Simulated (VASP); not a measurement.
W3Br: single point with PBE

Crystal: W3Br.

```
W Br
1.0
     0.00000    3.22979    3.22979
     3.22979    0.00000    3.22979
     3.22979    3.22979    0.00000
W Br
3 1
Direct
  0.75000 0.75000 0.75000
  0.50000 0.50000 0.50000
  0.25000 0.25000 0.25000
  0.00000 0.00000 0.00000
```

```
Program             : VASP 6.6.1
Task                : single point
Functional          : PBE
Potentials or basis : VASP PAW PBE potentials, release 64 (W_sv, Br)
Cutoff              : 500 eV
k mesh              : 5 × 5 × 5
Occupations         : gaussian, width 0.2 eV
Spin                : no spin polarisation
```

* Pressure: 0.2 GPa
* Band gap on the k mesh: zero (an odd number of electrons rules out a gap without spin polarisation)

Levels at points of the mesh, in eV from the Fermi level:
| k point | band 21 | band 22 | band 23 | band 24 | band 25 | band 26 | band 27 | band 28 | band 29 | band 30 |
| --- | --- | --- | --- | --- | --- | --- | --- | --- | --- | --- |
| (0.00, 0.00, 0.00) | -1.92 | -1.92 | 0.97 | 0.97 | 0.97 | 1.27 | 1.27 | 1.27 | 2.56 | 2.56 |

It took 31 s on 1 thread of Intel Xeon 8481C, on a shared host, peak memory 0.21 GiB.

Caveat: spin-orbit coupling is left out, which moves the levels of the heavy elements.
